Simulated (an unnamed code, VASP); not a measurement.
**Two plane-wave programs on Al36H2SN36**

```
Al N S H
1.0
     9.33600    0.00000    0.00000
     0.00000    9.96400    0.00000
     0.00000    0.00000   21.78850
Al N S H
36 36 1 2
Cartesian
  1.5560 0.0000 2.5000
  0.0000 2.4910 3.3984
  -0.0022 0.0578 5.2125
  1.5708 2.5340 6.0836
  1.5492 0.0482 7.9469
  0.0241 2.6439 8.5720
  1.5560 4.9820 2.5000
  0.0000 7.4730 3.3984
  -0.0019 5.0216 5.2154
  1.5521 7.5362 6.0525
  1.5128 4.9928 7.9105
  0.0012 7.6510 8.5299
  4.6680 0.0000 2.5000
  3.1120 2.4910 3.3984
  3.1120 0.0542 5.2091
  4.6526 2.5336 6.0850
  4.6752 0.0476 7.9481
  3.1103 2.4960 8.8429
  4.6680 4.9820 2.5000
  3.1120 7.4730 3.3984
  3.1121 5.0340 5.2003
  4.6720 7.5366 6.0529
  4.7106 4.9935 7.9108
  3.1117 7.6783 8.4830
  7.7800 0.0000 2.5000
  6.2240 2.4910 3.3984
  6.2261 0.0580 5.2124
  7.7803 2.5443 6.0823
  7.7797 0.0265 7.9660
  6.2013 2.6464 8.5697
  7.7800 4.9820 2.5000
  6.2240 7.4730 3.3984
  6.2257 5.0213 5.2158
  7.7799 7.5295 6.0652
  7.7808 4.9875 7.9811
  6.2233 7.6495 8.5302
  1.5560 1.8782 2.5000
  0.0000 4.3692 3.3984
  0.0017 1.9499 5.2385
  1.5698 4.4371 6.0776
  1.5754 1.9442 7.8945
  0.0083 4.4149 8.7492
  1.5560 6.8602 2.5000
  0.0000 9.3512 3.3984
  -0.0009 6.9163 5.2355
  1.5548 9.4238 6.0671
  1.5596 6.8899 7.9093
  0.0049 9.4068 8.7227
  4.6680 1.8782 2.5000
  3.1120 4.3692 3.3984
  3.1121 1.9408 5.2213
  4.6540 4.4367 6.0783
  4.6482 1.9443 7.8986
  3.1119 4.4142 8.7375
  4.6680 6.8602 2.5000
  3.1120 9.3512 3.3984
  3.1122 6.9245 5.2349
  4.6692 9.4245 6.0678
  4.6641 6.8904 7.9092
  3.1118 9.4214 8.7065
  7.7800 1.8782 2.5000
  6.2240 4.3692 3.3984
  6.2219 1.9502 5.2395
  7.7801 4.4393 6.0876
  7.7801 1.9294 7.9373
  6.2162 4.4168 8.7490
  7.7800 6.8602 2.5000
  6.2240 9.3512 3.3984
  6.2247 6.9162 5.2357
  7.7799 9.4242 6.0741
  7.7806 6.8942 7.9156
  6.2193 9.4053 8.7234
  3.0925 2.0459 11.0313
  3.0980 0.7214 10.7155
  3.1110 4.7099 9.7209
```

Alike in both runs: task single point; functional LDA; k mesh 1 × 1 × 1; occupations gaussian, width 0.03 eV; no spin polarisation.

|  | VASP | unnamed code |
| --- | --- | --- |
| version | VASP 6.6.1 | unnamed code |
| potentials or method | VASP PAW LDA potentials, release 64 (Al, N, S, H) | scalar-relativistic, plane waves, PAW |
| plane-wave cutoff (eV) | 520 | 420 |
| valence electrons in the cell | 296 | 296 |

```csv
,VASP,unnamed code,unnamed code less VASP
rms of the force components (eV/Å),0.614,0.623,+0.0095
```

LDA's correlation is that of Perdew and Zunger in VASP and of Perdew and Wang (1992) in the unnamed code.

The k mesh is coarse, so the values compare programs but aren't converged.

How long it took:

|  | VASP | unnamed code |
| --- | --- | --- |
| wall time | not given | 3.4 s |
| run on | 1 core | 8 threads |
| processor | Intel Xeon (Emerald Rapids) | Intel Xeon Platinum 8488C (Sapphire Rapids) |
| launch command | `mpirun -np 1 vasp_gam > vasp.out` | `dft run input.yaml --threads 8 --pin off --max-ram 15360MiB --backend cpu --events-out ev --progress --plain --runs-dir out` |

Each run was timed once on a shared host, so it is rough. A time includes anything else that the run computed. The unnamed code was a development build. These times show the scale of the cost.
